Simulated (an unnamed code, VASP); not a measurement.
**One calculation of Zr3Ti2C5, two programs**

Contents of INCAR:

```
PREC     = Accurate       # precision mode
ENCUT    = 520            # plane-wave cutoff, eV
EDIFF    = 1E-6           # SCF threshold, eV
ISMEAR   = 0              # smearing method
SIGMA    = 0.2            # smearing width, eV
LREAL    = False          # projectors in reciprocal space
LASPH    = True           # aspherical terms in the spheres
NELM     = 80             # most SCF steps
ALGO     = Normal         # electronic algorithm
ISIF     = 2              # what is computed and relaxed
LWAVE    = False          # write WAVECAR
LCHARG   = False          # write CHGCAR
GGA      = PE             # functional
NBANDS   = 51             # bands
```

KPOINTS

```
Automatic mesh
0
Gamma
  6 6 6
```

The input POSCAR:

```
Zr3Ti2C5
1.0
    0.0000000000     -3.2473367127      0.0000000000
    3.2473367127      0.0000000000      0.0000000000
   -1.6236683564      1.6236683564     11.3864471265
Zr Ti C
3 2 5
Direct
    0.6048847033      0.6048847033      0.2097694067
    0.0000000000      0.0000000000      0.0000000000
    0.3951152967      0.3951152967      0.7902305933
    0.7963641740      0.7963641740      0.5927283481
    0.2036358260      0.2036358260      0.4072716519
    0.7046286471      0.7046286471      0.4092572942
    0.1052948202      0.1052948202      0.2105896404
    0.5000000000      0.5000000000      0.0000000000
    0.8947051798      0.8947051798      0.7894103596
    0.2953713529      0.2953713529      0.5907427058
```

Input for the unnamed code:

```yaml
crystal:
  lattice:
    - [0.0, -3.2473367127, 0.0]
    - [3.2473367127, 0.0, 0.0]
    - [-1.6236683564, 1.6236683564, 11.3864471265]
  atoms:
    - { symbol: Zr, position: [0.6048847033, 0.6048847033, 0.2097694067] }
    - { symbol: Zr, position: [0.0, 0.0, 0.0] }
    - { symbol: Zr, position: [0.3951152967, 0.3951152967, 0.7902305933] }
    - { symbol: Ti, position: [0.796364174, 0.796364174, 0.5927283481] }
    - { symbol: Ti, position: [0.203635826, 0.203635826, 0.4072716519] }
    - { symbol: C, position: [0.7046286471, 0.7046286471, 0.4092572942] }
    - { symbol: C, position: [0.1052948202, 0.1052948202, 0.2105896404] }
    - { symbol: C, position: [0.5, 0.5, 0.0] }
    - { symbol: C, position: [0.8947051798, 0.8947051798, 0.7894103596] }
    - { symbol: C, position: [0.2953713529, 0.2953713529, 0.5907427058] }
basis:
  ecutwfc: 420
kpoints:
  mp_grid: { grid: [6, 6, 6] }
hamiltonian:
  xc: pbe
scf:
  occupations: { method: gaussian, width: 0.2 }
  lower_state_search: "off"
output:
  forces: true
  stress: true
  eigenvalues: true
```

Alike in both runs: task single point; functional PBE; k mesh 6 × 6 × 6; occupations gaussian, width 0.2 eV; no spin polarisation.

```csv
,VASP,unnamed code
version,VASP 6.6.1,unnamed code
potentials or method,"VASP PAW PBE potentials, release 64 (Zr_sv, Ti_sv, C)","scalar-relativistic, plane waves, PAW"
plane-wave cutoff (eV),520,420
valence electrons in the cell,80,80
```

```tsv
	VASP	unnamed code	unnamed code less VASP
gap on the k mesh at the Fermi level (eV)	none	none	-
pressure (GPa)	0.2	0.0	-0.26
traceless stress, the component that is largest in VASP (GPa)	0.18	0.15	-0.032
rms of the force components (eV/Å)	0.005	0.006	+0.0010
```

Atom by atom the forces differ by 0.002 eV/Å (rms over components). A gap of «none» marks a metal or a gap that the smearing closes.

How long it took:

- unnamed code: 6.7 s of wall time on 4 threads of an Intel Xeon at 2.5 GHz (Skylake/Cascade Lake), started by `dft run input.yaml --threads 4 --pin off --max-ram 8192MiB --backend cpu --events-out ev --progress --plain --runs-dir out`.

Each time is that of a single run on a host shared with other jobs, which can slow it. A time includes anything else that the run computed. The unnamed code was a development build.
